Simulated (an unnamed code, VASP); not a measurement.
## BeH in VASP and in the unnamed code

File INCAR:

```
SYSTEM = BeH
  PREC = Accurate
  ENCUT = 600
  EDIFF = 1E-6
  ISMEAR = -1
  SIGMA = 0.0368
  LREAL = .FALSE.
  LASPH = .TRUE.
  NELM = 120
  ALGO = Normal
  ISIF = 2
  LWAVE = .FALSE.
  LCHARG = .FALSE.
  GGA = PE
  NBANDS = 8
  GGA_COMPAT = .FALSE.
```

Contents of KPOINTS:

```
regular mesh
0
G
  15 15 15
  0 0 0
```

POSCAR

```
BeH
1.0
    0.0000000000      1.9764790000      1.9764790000
    1.9764790000      0.0000000000      1.9764790000
    1.9764790000      1.9764790000      0.0000000000
Be H
1 1
Direct
    0.0000000000      0.0000000000      0.0000000000
    0.5000000000      0.5000000000      0.5000000000
```

Input for the unnamed code:

```yaml
crystal:
  lattice:
    - [0.0, 1.976479, 1.976479]
    - [1.976479, 0.0, 1.976479]
    - [1.976479, 1.976479, 0.0]
  atoms:
    - { symbol: Be, position: [0.0, 0.0, 0.0] }
    - { symbol: H, position: [0.5, 0.5, 0.5] }
  symmetry: { tolerance: 0.0003 }
kpoints:
  mp_grid: { grid: [15, 15, 15], shift: [0, 0, 0] }
  band_path:
    path:
      - [0.0, 0.0, 0.0]
      - [0.5, 0.0, 0.5]
      - [0.625, 0.25, 0.625]
      - [0.375, 0.375, 0.75]
      - [0.0, 0.0, 0.0]
      - [0.5, 0.5, 0.5]
      - [0.5, 0.25, 0.75]
      - [0.5, 0.0, 0.5]
    npoints: 8
magnetization:
  spin_polarized: false
scf:
  occupations: { method: fermi_dirac, width: 0.0368 }
  lower_state_search: "off"
  max_iter: 200
hamiltonian:
  pseudopotentials: { kind: paw }
  xc: pbe
basis:
  ecutwfc: 420
  fft_grid_basis: typed
output:
  forces: true
  stress: true
  eigenvalues: true
  bader: true
  populations: true
  elf: true
  write_potential: true
  volumetric_format: npy
  dos:
    e_range: [-12, 8]
    de: 0.05
    projected: { site_lists: { Be: [Be], H: [H] } }
checkpoint:
  read: saved_state
```

Alike in both runs: task single point; functional PBE; k mesh 15 × 15 × 15; occupations fermi-dirac, width 0.0368 eV; no spin polarisation.

|  | VASP | unnamed code |
| --- | --- | --- |
| version | VASP 6.6.1 | unnamed code |
| potentials or method | VASP PAW PBE potentials, release 64 (Be, H) | PAW plane waves |
| plane-wave cutoff (eV) | 600 | 420 |
| valence electrons in the cell | 3 | 3 |

```csv
,VASP,unnamed code,unnamed code less VASP
pressure (GPa),-19.4,-19.4,+0.02
```

With one functional, cell and mesh, what is left measures potentials, basis and numerics.
